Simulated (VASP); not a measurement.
Set up this calculation in VASP 6.6.1, as the native input.

- Task: single point
- Functional: r2SCAN
- Potentials or basis: VASP PAW PBE potentials, release 64 (Ce, B, Cr_pv, C)
- Cutoff: 520 eV
- k mesh: 6 × 6 × 5
- Occupations: fermi-dirac, width 0.1 eV
- Spin: no spin polarisation
- Dipole correction: no
- Further INCAR settings: ALGO = Normal; EDIFF = 1e-07; NBANDS = 32

The system is CeCr2B2C.

```
CELL_PARAMETERS angstrom
3.76288 0.00000 0.00000
0.00000 3.76288 0.00000
0.00000 0.00000 4.95624
ATOMIC_POSITIONS crystal
Ce 0.00000 0.00000 0.00000
B 0.50000 0.50000 0.22400
B 0.50000 0.50000 0.77600
Cr 0.00000 0.50000 0.50000
Cr 0.50000 0.00000 0.50000
C 0.00000 0.00000 0.50000
```

One way to write it, as run:

POSCAR

```
CeCr2B2C
1.0
    3.7628760000      0.0000000000      0.0000000000
    0.0000000000      3.7628760000      0.0000000000
    0.0000000000      0.0000000000      4.9562350000
Ce B Cr C
1 2 2 1
Direct
    0.0000000000      0.0000000000      0.0000000000
    0.5000000000      0.5000000000      0.2240000000
    0.5000000000      0.5000000000      0.7760000000
    0.0000000000      0.5000000000      0.5000000000
    0.5000000000      0.0000000000      0.5000000000
    0.0000000000      0.0000000000      0.5000000000
```

INCAR.step1

```
SYSTEM = CeCr2B2C
PREC     = Accurate       ! precision mode
ENCUT    = 520            ! plane-wave cutoff, eV
ISMEAR   = -1             ! smearing method
SIGMA    = 0.1            ! smearing width, eV
LREAL    = .FALSE.        ! projectors in reciprocal space
LASPH    = .TRUE.         ! aspherical terms in the spheres
NELM     = 100            ! most SCF steps
NBANDS   = 32             ! bands
GGA      = PE             ! functional
ALGO     = Normal         ! electronic algorithm
EDIFF    = 1E-4           ! SCF threshold, eV
LWAVE    = .TRUE.         ! write WAVECAR
LCHARG   = .FALSE.        ! write CHGCAR
```

INCAR.step2

```
SYSTEM = CeCr2B2C
PREC     = Accurate       ! precision mode
ENCUT    = 520            ! plane-wave cutoff, eV
EDIFF    = 1E-7           ! SCF threshold, eV
ISMEAR   = -1             ! smearing method
SIGMA    = 0.1            ! smearing width, eV
LREAL    = .FALSE.        ! projectors in reciprocal space
LASPH    = .TRUE.         ! aspherical terms in the spheres
NELM     = 100            ! most SCF steps
ALGO     = Normal         ! electronic algorithm
ISIF     = 2              ! what is computed and relaxed
LWAVE    = .FALSE.        ! write WAVECAR
LCHARG   = .TRUE.         ! write CHGCAR
METAGGA  = R2SCAN         ! meta-GGA
LMIXTAU  = .TRUE.       
LELF     = .TRUE.         ! ELF
LVHAR    = .TRUE.       
NBANDS   = 32             ! bands
ISTART   = 1
```

KPOINTS

```
Automatic mesh
0
G
  6 6 5
  0 0 0
```

Potentials or basis: VASP PAW PBE potentials, release 64 (Ce, B, Cr_pv, C).

Launch:

```sh
$ cat potpaw_PBE.64/Ce/POTCAR potpaw_PBE.64/B/POTCAR potpaw_PBE.64/Cr_pv/POTCAR potpaw_PBE.64/C/POTCAR > POTCAR
$ cp INCAR.step1 INCAR
$ mpirun -np 1 vasp_std > vasp.out
$ cp INCAR.step2 INCAR
$ mpirun -np 1 vasp_std > vasp.out
```

It gave:

The pressure is -0.4 GPa. The largest force is 0.226 eV/Å and the band gap on the k mesh is zero (bands 23 and 24 overlap by 0.44 eV).

Caveat: the PAW data sets were made with another functional, which shifts forces and pressure a little; spin-orbit coupling is left out, which moves the levels of the heavy elements; the run has no spin polarisation; semilocal functionals describe open f shells poorly, which spoils levels, moments and volumes.

It took 7.7 min on 1 thread of AMD EPYC 7R43 64-Core Processor (Zen 3), with other jobs on the host, peak memory 0.2 GiB.
